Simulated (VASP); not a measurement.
Crystal: MgS.

```
Mg S
1.0
     6.61777    0.00000    0.00000
     0.00000    6.61777    0.00000
     0.00000    0.00000    3.90858
Mg S
4 4
Direct
  0.68236 0.68236 0.00000
  0.81764 0.18236 0.50000
  0.31764 0.31764 0.00000
  0.18236 0.81764 0.50000
  0.81764 0.81764 0.50000
  0.68236 0.31764 0.00000
  0.18236 0.18236 0.50000
  0.31764 0.68236 0.00000
```

The cell was generated, and may not be a known phase.

```yaml
Program: VASP 6.6.1
Task: relaxation of cell and atoms
Functional: PBE
Potentials_or_basis: VASP PAW PBE potentials, release 64 (Mg, S)
Cutoff: 600 eV
k_mesh: 4 × 4 × 4
Occupations: gaussian, width 0.1 eV
Spin: no spin polarisation
```

At the start: pressure 8.1 GPa; volume 21.40 Å³/atom.

Q: Where does the relaxation end?

A: Over 9 steps the energy falls by 69.9 meV/atom and the volume is 24.03 Å³/atom (+12.3 %); space group P4_2/mnm (No. 136, to 0.1 Å) before and after.

Step by step:
```tsv
step	energy change (eV)	largest force (eV/Å)	pressure (GPa)	volume (Å³)
1	0.0000	0.3923	8.08	171.18
2	-0.4774	0.1750	-1.69	199.29
3	-0.5142	0.1762	0.01	192.57
4	-0.5141	0.1738	-0.12	193.01
5	-0.5260	0.1869	-0.16	193.21
6	-0.5420	0.2216	-0.28	193.79
7	-0.5506	0.1581	-0.17	193.34
8	-0.5594	0.0430	0.15	192.19
9	-0.5595	0.0373	0.13	192.25
```

Final structure:
```cif
data_structure
_symmetry_space_group_name_H-M 'P 1'
_symmetry_Int_Tables_number 1
_cell_length_a 6.8800
_cell_length_b 6.8800
_cell_length_c 4.0616
_cell_angle_alpha 90.000
_cell_angle_beta 90.000
_cell_angle_gamma 90.000
_cell_volume 192.25
loop_
_atom_site_label
_atom_site_type_symbol
_atom_site_fract_x
_atom_site_fract_y
_atom_site_fract_z
_atom_site_occupancy
Mg1 Mg 0.67344 0.67344 0.00000 1
Mg2 Mg 0.82656 0.17344 0.50000 1
Mg3 Mg 0.32656 0.32656 0.00000 1
Mg4 Mg 0.17344 0.82656 0.50000 1
S1 S 0.81320 0.81320 0.50000 1
S2 S 0.68680 0.31320 0.00000 1
S3 S 0.18680 0.18680 0.50000 1
S4 S 0.31320 0.68680 0.00000 1
```

Time and hardware: the PBE cell relaxation behind this (8 atoms in its input) took 6.4 min (wall time) on one MPI rank of Intel Xeon Platinum 8259CL (Skylake/Cascade Lake). Launch command: `mpirun -np 1 vasp_std > vasp.out`. The host was shared with other jobs, which can slow a run.
